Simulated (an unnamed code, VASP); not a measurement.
Rb3ClO in VASP and in the unnamed code

```
CELL_PARAMETERS angstrom
5.81000 -1.16200 -1.16200
-1.16200 5.81000 -1.16200
-1.16200 -1.16200 5.81000
ATOMIC_POSITIONS crystal
Rb 0.00000 0.00000 0.50000
Rb 0.00000 0.50000 0.00000
Rb 0.50000 0.00000 0.00000
Cl 0.50000 0.50000 0.50000
O 0.00000 0.00000 0.00000
```

Alike in both runs: task single point; functional LDA; k mesh 8 × 8 × 8; occupations gaussian, width 0.03 eV; no spin polarisation.

```csv
,VASP,unnamed code
version,VASP 6.6.1,unnamed code
potentials or method,"VASP PAW LDA potentials, release 64 (Rb_sv, Cl, O)","scalar-relativistic, plane waves, PAW"
plane-wave cutoff (eV),520,420
valence electrons in the cell,40,40
```

|  | VASP | unnamed code | unnamed code less VASP |
| --- | --- | --- | --- |
| gap on the k mesh at the Fermi level (eV) | none | none | - |
| pressure (GPa) | -2.4 | -2.4 | -0.04 |
| traceless stress, the component that is largest in VASP (GPa) | 3.07 | 3.08 | +0.010 |

LDA's correlation is that of Perdew and Zunger in VASP and of Perdew and Wang (1992) in the unnamed code. A gap of «none» marks a metal or a gap that the smearing closes.

Run times:

|  | VASP | unnamed code |
| --- | --- | --- |
| wall time | not given | 18 s |
| run on | 1 core | 1 thread |
| processor | AMD EPYC 9R45 (Zen 5) | not recorded |
| launch command | `mpirun -np 1 vasp_std > vasp.out` | `dft run input.yaml --threads 1 --pin off --max-ram 1228MiB --backend cpu --events-out ev --progress --plain --runs-dir out` |

Each run was timed once on a shared host, so it is rough. A run may also have computed things that aren't shown. The unnamed code was a development build.
